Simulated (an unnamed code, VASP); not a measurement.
## One calculation of Ti2Br3, two programs

```xyz
5
Lattice="3.3532 0.0000 0.0000 -1.6766 2.9039 0.0000 0.0000 0.0000 12.0263" Properties=species:S:1:pos:R:3 pbc="T T T"
Ti    0.0000    1.9360    2.1141
Ti    1.6766    0.9680    9.9123
Br    0.0000    0.0000    0.0000
Br    0.0000    1.9360    8.1953
Br    1.6766    0.9680    3.8311
```

Alike in both runs: functional PBE; k mesh 12 × 12 × 4; occupations gaussian, width 0.1 eV; collinear spin.

The unnamed code relaxed the structure, and its values are those at the end. VASP's run is a single point on that final structure, the one shown.

```csv
,VASP,unnamed code
version,VASP 6.6.1,unnamed code
potentials or method,"VASP PAW PBE potentials, release 64 (Ti_sv, Br)","scalar-relativistic, plane waves, PAW"
plane-wave cutoff (eV),500,420
valence electrons in the cell,45,45
```

```csv
,VASP,unnamed code,unnamed code less VASP
gap on the k mesh at the Fermi level (eV),none,none,-
pressure (GPa),0.1,0.0,-0.05
rms of the force components (eV/Å),0.006,0.000,-0.0059
net moment per atom (μB),0.11,0.11,-0.001
size of the moment on the site where the two differ most (μB),0.19,0.18,-0.013
```

Site moments also hang on the region over which each program counts them. A gap of «none» marks a metal or a gap that the smearing closes.

Run times:

- unnamed code: 6.9 min of wall time on 1 thread of an Arm Neoverse V1, started by `dft run input.yaml --threads 1 --pin off --max-ram 2560MiB --backend cpu --events-out ev --progress --plain --runs-dir out`.

Each run was timed once on a shared host, so it is rough. The unnamed code's time covers its whole relaxation, of 9 steps. The unnamed code was a development build. These times show the scale of the cost.
